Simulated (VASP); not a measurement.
**Sc2Ga3N3: single point with PBE**

Sc2Ga3N3:

```
Sc Ga N
1.0
     4.40145    0.00000    0.00000
     0.00000    4.40145    0.00000
     0.00000    0.00000    6.91623
Sc Ga N
2 3 3
Direct
  0.00000 0.50000 0.52196
  0.50000 0.00000 0.52196
  0.50000 0.50000 0.79690
  0.00000 0.50000 0.08711
  0.50000 0.00000 0.08711
  0.00000 0.50000 0.81252
  0.50000 0.00000 0.81252
  0.50000 0.50000 0.50410
```

The cell was generated, and may not be a known phase.

| Property | Result |
| --- | --- |
| Program | VASP 6.6.1 |
| Task | single point |
| Functional | PBE |
| Potentials or basis | VASP PAW PBE potentials, release 64 (Sc_sv, Ga_d, N) |
| Cutoff | 600 eV |
| k mesh | 3 × 3 × 2 |
| Occupations | gaussian, width 0.15 eV |
| Spin | no spin polarisation |

```json
{
  "Pressure": "0.2 GPa",
  "Largest force": "0.046 eV/Å",
  "Band gap on the k mesh": "0.13 eV (least direct gap 0.39 eV)"
}
```

Forces in eV/Å, atoms in the order of the input:
```
Sc   0.000  0.000 -0.046
Sc   0.000  0.000 -0.046
Ga   0.000  0.000  0.012
Ga   0.000  0.000  0.024
Ga   0.000  0.000  0.024
N    0.000  0.000  0.038
N    0.000  0.000  0.038
N    0.000  0.000 -0.042
```

Stress tensor (GPa, compression positive):
```
0.12 0.00 0.00
0.00 0.12 0.00
0.00 0.00 0.39
```

Levels at points of the mesh, in eV from the valence-band top:
| k point | band 36 | band 37 | band 38 | band 39 | band 40 | band 41 |
| --- | --- | --- | --- | --- | --- | --- |
| (0.00, 0.00, 0.00) | -0.80 | -0.80 | -0.34 | 0.13 | 0.27 | 0.46 |
| (0.00, 0.00, 0.50) | -0.83 | -0.83 | -0.12 | 0.27 | 0.68 | 1.47 |

It took 65 s on 1 thread of Intel Xeon 8481C, on a shared host, peak memory 0.27 GiB.

Caveat: the k points lie up to 0.48 Å⁻¹ apart. A k mesh can miss the band edges.
